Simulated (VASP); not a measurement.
Crystal: RbCl.

```
Rb Cl
1.0
     0.00000    3.20716    3.20716
     3.20716    0.00000    3.20716
     3.20716    3.20716    0.00000
Rb Cl
1 1
Cartesian
  0.0000 0.0000 0.0000
  3.2072 3.2072 3.2072
```

This cell differs from its parent crystal: volume scaled by 0.94.

Base run:

```yaml
Program: VASP 6.6.1
Functional: PBEsol
Potentials_or_basis: VASP PAW PBE potentials, release 64 (Rb_sv, Cl)
Cutoff: 500 eV
k_mesh: 7 × 7 × 7
Occupations: fermi-dirac, width 0.05 eV
Spin: no spin polarisation
```

Its results: band gap on the k mesh 5.08 eV, direct; pressure 1.2 GPa.

Task: After a change of settings the same cell gave: band gap on the k mesh 5.08 eV, direct; pressure 0.1 GPa. Which change was it?
A. functional from PBEsol to LDA; potentials or basis from VASP PAW PBE potentials, release 64 (Rb_sv, Cl) to VASP PAW LDA potentials, release 64 (Rb_sv, Cl)
B. functional from PBEsol to PBE
C. dispersion from none to D3(BJ)

Result: C.

Dispersion adds attraction, which lowers the pressure at fixed volume and, as a term added to the energy, leaves the levels alone.

Caveats: the PAW data sets were made with another functional, which shifts forces and pressure a little.

Wall time of the runs with 2 atoms in the input: LDA single point, 9.6 s; PBEsol single point, 14 s; PBE single point, 48 s; PBEsol+D3(BJ) single point, 48 s. They ran on one MPI rank of various AMD EPYC and Intel Xeon processors. The times give a sense of scale, and aren't a controlled comparison. The hosts were shared with other jobs, which can slow a run.
